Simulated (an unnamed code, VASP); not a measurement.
**Two plane-wave programs on AlB2As3**

```xyz
6
Lattice="3.3278 0.0000 0.0000 -1.6639 2.8820 0.0000 0.0000 0.0000 9.2619" Properties=species:S:1:pos:R:3 pbc="T T T"
Al    0.0000    0.0000    0.0000
B     0.0000    1.9213    6.1777
B     1.6639    0.9607    3.0841
As    0.0000    1.9213    2.1111
As    1.6639    0.9607    7.1507
As    0.0000    0.0000    4.6309
```

Change from the starting cell: species swapped into the InSn2Te3 type (P-3m1, No. 164).

Alike in both runs: functional PBE; k mesh 6 × 6 × 2; occupations gaussian, width 0.1 eV; no spin polarisation.

The unnamed code relaxed the structure, and its values are those at the end. VASP's run is a single point on that final structure, the one shown.

|  | VASP | unnamed code |
| --- | --- | --- |
| version | VASP 6.6.1 | unnamed code |
| potentials or method | VASP PAW PBE potentials, release 64 (Al, B, As) | scalar-relativistic, plane waves, PAW |
| plane-wave cutoff (eV) | 520 | 420 |
| valence electrons in the cell | 24 | 54 |

|  | VASP | unnamed code | unnamed code less VASP |
| --- | --- | --- | --- |
| gap on the k mesh at the Fermi level (eV) | none | none | - |
| pressure (GPa) | 0.2 | -0.1 | -0.29 |
| rms of the force components (eV/Å) | 0.024 | 0.012 | -0.0119 |

A gap of «none» marks a metal or a gap that the smearing closes. The functional is the same, so the differences come from potentials, cutoffs and numerics. VASP's potentials hold 24 valence electrons a cell and the unnamed code's 54, so a difference there can come from the potentials and not from the codes.

The k mesh is coarse, so the values compare programs but aren't converged.

Time and hardware:

- unnamed code: 30 s of wall time on 1 thread of an Arm Neoverse V1, started by `dft run input.yaml --threads 1 --pin off --max-ram 2560MiB --backend cpu --events-out ev --progress --plain --runs-dir out`.

Each time is that of a single run on a host shared with other jobs, which can slow it. The unnamed code's time covers its whole relaxation, of 8 steps. The unnamed code was a development build.
